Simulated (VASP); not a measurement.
# Ti in VASP: relaxation of the atoms with PBEsol

Aim: the relaxation of the atoms of Ti with PBEsol.

Everything below comes from runs of VASP 6.6.1. Logs are shortened: lines on timing, memory, paths and dates and some standing lists are left out, and cuts for length are marked.

## (1) The cell of the first run

The cell holds a slab with vacuum, 5 atoms: a = 2.900 Å, b = 2.900 Å, c = 24.182 Å, α = 90.00°, β = 90.00°, γ = 120.00°.

## (2) Relaxation of the atoms, PBEsol

INCAR reads:

```
SYSTEM = Ti
PREC = Accurate
ENCUT = 520
EDIFF = 1E-6
ISMEAR = 0
SIGMA = 0.1
LREAL = .False.
LASPH = .True.
NELM = 80
ALGO = Normal
ISIF = 2
LWAVE = .False.
LCHARG = .False.
LDIPOL = .True.
IDIPOL = 3
DIPOL = 0.5 0.5 0.500
GGA = PS
IBRION = 2
NSW = 80
EDIFFG = -0.02
```

KPOINTS reads:

```
regular mesh
0
Gamma
  12 12 1
  0 0 0
```

POSCAR reads:

```
Ti
1.0
    2.9004758374      0.0000000000      0.0000000000
   -1.4502379187      2.5118857582      0.0000000000
    0.0000000000      0.0000000000     24.1818425069
Ti
5
Direct
    0.3333333333      0.6666666667      0.3101500640
    0.6666666667      0.3333333333      0.4050750320
    0.3333333333      0.6666666667      0.5000000000
    0.6666666667      0.3333333333      0.5949249680
    0.3333333333      0.6666666667      0.6898499360
```

Potentials or basis: VASP PAW PBE potentials, release 64 (Ti_sv).

Launch:

```bash
> cat potpaw_PBE.64/Ti_sv/POTCAR > POTCAR
> mpirun -np 1 vasp_std > vasp.out
```

OUTCAR:

```text
SYSTEM = Ti
   PREC = Accurate
   ENCUT = 520
   EDIFF = 1E-6
   ISMEAR = 0
   LREAL = .False.
   LASPH = .True.
   NELM = 80
   ISIF = 2
   GGA = PS
   IBRION = 2
   NSW = 80
   EDIFFG = -0.02

 ion  position               nearest neighbor table
   1  0.333  0.667  0.310-   2 2.84   2 2.84   2 2.84
   2  0.667  0.333  0.405-   1 2.84   3 2.84   1 2.84   3 2.84   1 2.84   3 2.84
   3  0.333  0.667  0.500-   2 2.84   4 2.84   2 2.84   4 2.84   2 2.84   4 2.84
   4  0.667  0.333  0.595-   3 2.84   5 2.84   3 2.84   5 2.84   3 2.84   5 2.84
   5  0.333  0.667  0.690-   4 2.84   4 2.84   4 2.84

  LATTYP: Found a hexagonal cell.
 ALAT       =     2.9004758374
 C/A-ratio  =     8.3371983987

  Lattice vectors:

 A1 = (   2.9004758374,   0.0000000000,   0.0000000000)
 A2 = (  -1.4502379187,   2.5118857582,   0.0000000000)
 A3 = (   0.0000000000,   0.0000000000,  24.1818425069)

Analysis of symmetry for initial positions (statically):
=====================================================================
 Subroutine PRICEL returns:
 Original cell was already a primitive cell.

 Routine SETGRP: Setting up the symmetry group for a
 hexagonal supercell.

 Subroutine GETGRP returns: Found 12 space group operations
 (whereof 12 operations were pure point group operations)
 out of a pool of 24 trial point group operations.

The static configuration has the point symmetry D_3h.

Analysis of symmetry for dynamics (positions and initial velocities):
=====================================================================
 Subroutine PRICEL returns:
 Original cell was already a primitive cell.

 Routine SETGRP: Setting up the symmetry group for a
 hexagonal supercell.

 Subroutine GETGRP returns: Found 12 space group operations
 (whereof 12 operations were pure point group operations)
 out of a pool of 24 trial point group operations.

The dynamic configuration has the point symmetry D_3h.

 Subroutine INISYM returns: Found 12 space group operations
 (whereof 12 operations are pure point group operations),
 and found     1 'primitive' translations

----------------------------------------------------------------------------------------

                                     Primitive cell

  volume of cell :     176.1808

  direct lattice vectors                    reciprocal lattice vectors
     2.900475837  0.000000000  0.000000000     0.344771016  0.199053639  0.000000000
    -1.450237919  2.511885758  0.000000000     0.000000000  0.398107277  0.000000000
     0.000000000  0.000000000 24.181842507     0.000000000  0.000000000  0.041353342

  length of vectors
     2.900475837  2.900475837 24.181842507     0.398107277  0.398107277  0.041353342

  position of ions in fractional coordinates (direct lattice)
     0.333333333  0.666666667  0.310150064
     0.666666667  0.333333333  0.405075032
     0.333333333  0.666666667  0.500000000
     0.666666667  0.333333333  0.594924968
     0.333333333  0.666666667  0.689849936

  ion indices of the primitive-cell ions
   primitive index   ion index
                 1           1
                 2           2
                 3           3
                 4           4
                 5           5

----------------------------------------------------------------------------------------

 KPOINTS: regular mesh

Automatic generation of k-mesh.
 Grid dimensions read from file:
 generate k-points for:   12   12    1

 Generating k-lattice:

  Cartesian coordinates                     Fractional coordinates (reciprocal lattice)
     0.028730918  0.016587803  0.000000000     0.083333333 -0.000000000  0.000000000
     0.000000000  0.033175606  0.000000000     0.000000000  0.083333333  0.000000000
     0.000000000  0.000000000  0.041353342     0.000000000  0.000000000  1.000000000

  Length of vectors
     0.033175606  0.033175606  0.041353342

  Shift w.r.t. Gamma in fractional coordinates (k-lattice)
     0.000000000  0.000000000  0.000000000

 Subroutine IBZKPT returns following result:
 ===========================================

 Found     19 irreducible k-points:

 Following reciprocal coordinates:
            Coordinates               Weight
  0.000000  0.000000  0.000000      1.000000
  0.083333  0.000000  0.000000      6.000000
  0.166667  0.000000  0.000000      6.000000
  0.250000  0.000000  0.000000      6.000000
  0.333333  0.000000  0.000000      6.000000
  0.416667  0.000000  0.000000      6.000000
[... 11 lines left out ...]
  0.333333  0.250000  0.000000     12.000000
  0.333333  0.333333  0.000000      2.000000
   k-points           NKPTS =     19   k-points in BZ     NKDIM =     19   number of bands    NBANDS=     36
   number of dos      NEDOS =    301   number of ions     NIONS =      5
   total plane-waves  NPLWV = 103680
   dimension x,y,z NGX =    24 NGY =   24 NGZ =  180
   dimension x,y,z NGXF=    48 NGYF=   48 NGZF=  360
   ions per type =               5
   NGX,Y,Z   is equivalent  to a cutoff of  13.76, 13.76, 12.37 a.u.
   NGXF,Y,Z  is equivalent  to a cutoff of  27.51, 27.51, 24.75 a.u.
 SYSTEM =  Ti
   PREC   = accura    normal or accurate (medium, high low for compatibility)
   ISTART =      0    job   : 0-new  1-cont  2-samecut
   ICHARG =      2    charge: 1-file 2-atom 10-const
   ISPIN  =      1    spin polarized calculation?
   LNONCOLLINEAR =      F non collinear calculations
   LSORBIT =      F    spin-orbit coupling
   LASPH  =      T    aspherical Exc in radial PAW
   ENCUT  =  520.0 eV  38.22 Ry    6.18 a.u.   5.39  5.39 44.96*2*pi/ulx,y,z
   NELM   =     80;   NELMIN=  2; NELMDL= -5     # of ELM steps
   EDIFF  = 0.1E-05   stopping-criterion for ELM
   LREAL  =      F    real-space projection
   EDIFFG = -.2E-01   stopping-criterion for IOM
   NSW    =     80    number of steps for IOM
   IBRION =      2    ionic relax: 0-MD 1-quasi-New 2-CG
   NFREE  =      1    steps in history (QN), initial steepest desc. (CG)
   ISIF   =      2    stress and relaxation
   ISYM   =      2    0-nonsym 1-usesym 2-fastsym
   POTIM  = 0.5000    time-step for ionic-motion
   TEBEG  =    0.0;   TEEND  =   0.0 temperature during run
   PSTRESS=    0.0 pullay stress
   NELECT =      60.0000    total number of electrons
   NUPDOWN=      -1.0000    fix difference up-down
   EMIN   =  10.00;   EMAX   =-10.00  energy-range for DOS
   EFERMI =   0.00;   METHOD = LEGACY
   ISMEAR =     0;   SIGMA  =   0.10  broadening in eV -4-tet -1-fermi 0-gaus
   EFERMI_NEDOS =   21; number of points for ismear=-14 and -15
   IALGO  =     38    algorithm
   IMIX   =      4    mixing-type and parameters
     AMIX     =   0.40;   BMIX     =  1.00
     AMIX_MAG =   1.60;   BMIX_MAG =  1.00
  volume/ion in A,a.u.               =      35.24       237.79
  Fermi-wavevector in a.u.,A,eV,Ry     =   1.143244  2.160419 17.782919  1.307008
  Thomas-Fermi vector in A             =   2.279940
   LORBIT       =      0    0 simple, 1 ext, 2 COOP (PROOUT), +10 PAW based schemes
   GGA     = PS    functional components
   LHFCALC =     F    Hartree Fock is set to
   AEXX    =    0.0000 exact exchange contribution
   IVDW    =     0    specifies the selected vdW correction
   LEPSILON=     F    determine dielectric tensor
   LRPA    =     F    only Hartree local field effects (RPA)
 conjugate gradient relaxation of ions
 non-spin polarized calculation
 Gauss-broadening in eV      SIGMA  =   0.10
  energy-cutoff  :      520.00
  volume of cell :      176.18
 maximum number of plane-waves:      4841
 NGX is ok and might be reduce to    24

--------------------------------------- Ionic step        1  -------------------------------------------

 number of electron      59.9999991 magnetization

 Free energy of the ion-electron system (eV)
  ---------------------------------------------------
  ext. energy  EPLUGINS =         0.00000000
  ---------------------------------------------------
  free energy    TOTEN  =       -39.65009642 eV

  energy without entropy =      -39.59951808  energy(sigma->0) =      -39.62480725

------------------------ aborting loop because EDIFF is reached ----------------------------------------

  FORCE on cell =-STRESS in cart. coord.  units (eV):
  Direction    XX          YY          ZZ          XY          YZ          ZX
  --------------------------------------------------------------------------------------
  -------------------------------------------------------------------------------------
  Total       -1.8971093     -1.8971093     -2.3487845      0.0000000      0.0000000     -0.0000000
  in kB      -17.2521974    -17.2521974    -21.3597042      0.0000000      0.0000000     -0.0000000
  external PRESSURE =     -18.6213664 kB  Pullay stress =       0.0000000 kB
[... 182 lines left out ...]
--------------------------------------- Ionic step        6  -------------------------------------------

 number of electron      59.9999995 magnetization

 dipolmoment           0.000000      0.000000     -0.000000 electrons x Angstroem

------------------------ aborting loop because EDIFF is reached ----------------------------------------

  FORCE on cell =-STRESS in cart. coord.  units (eV):
  Direction    XX          YY          ZZ          XY          YZ          ZX
  --------------------------------------------------------------------------------------
  -------------------------------------------------------------------------------------
  Total       -1.0751003     -1.0751003     -0.5720759      0.0000000     -0.0000000      0.0000000
  in kB       -9.7768971     -9.7768971     -5.2024233      0.0000000     -0.0000000      0.0000000
  external PRESSURE =      -8.2520725 kB  Pullay stress =       0.0000000 kB
[... 26 lines left out ...]
--------------------------------------- Ionic step        7  -------------------------------------------

 number of electron      59.9999994 magnetization

 dipolmoment           0.000000      0.000000      0.000000 electrons x Angstroem

 Free energy of the ion-electron system (eV)
  ---------------------------------------------------
  ext. energy  EPLUGINS =         0.00000000
  ---------------------------------------------------
  free energy    TOTEN  =       -39.76855404 eV

  energy without entropy =      -39.73080019  energy(sigma->0) =      -39.74967711

 E-fermi :   1.8256     XC(G=0):  -6.3788

 val. band max:        1.8226784726   @ k =   0.3333   0.2500   0.0000
 cond. band min:       1.8299306172   @ k =   0.3333   0.1667   0.0000
 fundamental gap:      0.0072521446
 Fermi energy:         1.8255892628

 k-point     1 :       0.0000    0.0000    0.0000
  band No.  band energies     occupation
      1     -54.7913      2.00000
      2     -54.7899      2.00000
      3     -54.6556      2.00000
      4     -54.5461      2.00000
      5     -54.5264      2.00000
      6     -31.4521      2.00000
[... 730 lines left out ...]
     35       2.1089      0.00006
     36       2.1681      0.00000

------------------------ aborting loop because EDIFF is reached ----------------------------------------

 vacuum level on the upper side and lower side of the slab       (xc-potential included)        -0.016        -0.016

  FORCE on cell =-STRESS in cart. coord.  units (eV):
  Direction    XX          YY          ZZ          XY          YZ          ZX
  --------------------------------------------------------------------------------------
  -------------------------------------------------------------------------------------
  Total       -0.8925726     -0.8925726     -0.1154288     -0.0000000      0.0000000     -0.0000000
  in kB       -8.1170008     -8.1170008     -1.0497025     -0.0000000      0.0000000     -0.0000000
  external PRESSURE =      -5.7612347 kB  Pullay stress =       0.0000000 kB
[... 20 lines left out ...]
  FREE ENERGIE OF THE ION-ELECTRON SYSTEM (eV)
  ---------------------------------------------------
  free  energy   TOTEN  =       -39.7685540357 eV

  energy  without entropy=      -39.7308001911  energy(sigma->0) =      -39.74967711

 reached required accuracy - stopping structural energy minimisation

 vacuum level on the upper side and lower side of the slab         6.363         6.363
```

Run time: 9.4 min. Hardware: 1 thread of Intel Xeon Platinum 8488C (Sapphire Rapids), shared host; peak memory 0.34 GiB.

Results:

```yaml
Free_energy: -39.7686 eV
Energy_gained_by_relaxing: 23.7 meV/atom
Ionic_steps: 7
Largest_force_after_relaxing: 0.010 eV/Å
Band_gap_on_the_k_mesh: zero (bands 30 and 31 overlap by 1.02 eV)
```

Forces in eV/Å, atoms in the order of the input:
```
Ti   0.000  0.000  0.005
Ti   0.000  0.000  0.010
Ti   0.000  0.000  0.000
Ti   0.000  0.000 -0.010
Ti   0.000  0.000 -0.005
```

Step by step:
| step | energy change (eV) | largest force (eV/Å) | pressure (GPa) |
| --- | --- | --- | --- |
| 1 | 0.0000 | 0.6980 | -1.86 |
| 2 | -0.0695 | 0.4476 | -1.58 |
| 3 | -0.1138 | 0.0587 | -0.96 |
| 4 | -0.1138 | 0.0737 | -0.99 |
| 5 | -0.1146 | 0.0658 | -0.95 |
| 6 | -0.1166 | 0.0460 | -0.83 |
| 7 | -0.1185 | 0.0101 | -0.58 |

Final structure:
```xyz
5
Lattice="2.9005 0.0000 0.0000 -1.4502 2.5119 0.0000 0.0000 0.0000 24.1818" Properties=species:S:1:pos:R:3 pbc="T T T"
Ti    0.0000    1.6746    7.6125
Ti    1.4502    0.8373    9.7419
Ti    0.0000    1.6746   12.0909
Ti    1.4502    0.8373   14.4399
Ti    0.0000    1.6746   16.5694
```

Caveat: the PAW data sets were made with another functional, which shifts forces and pressure a little.
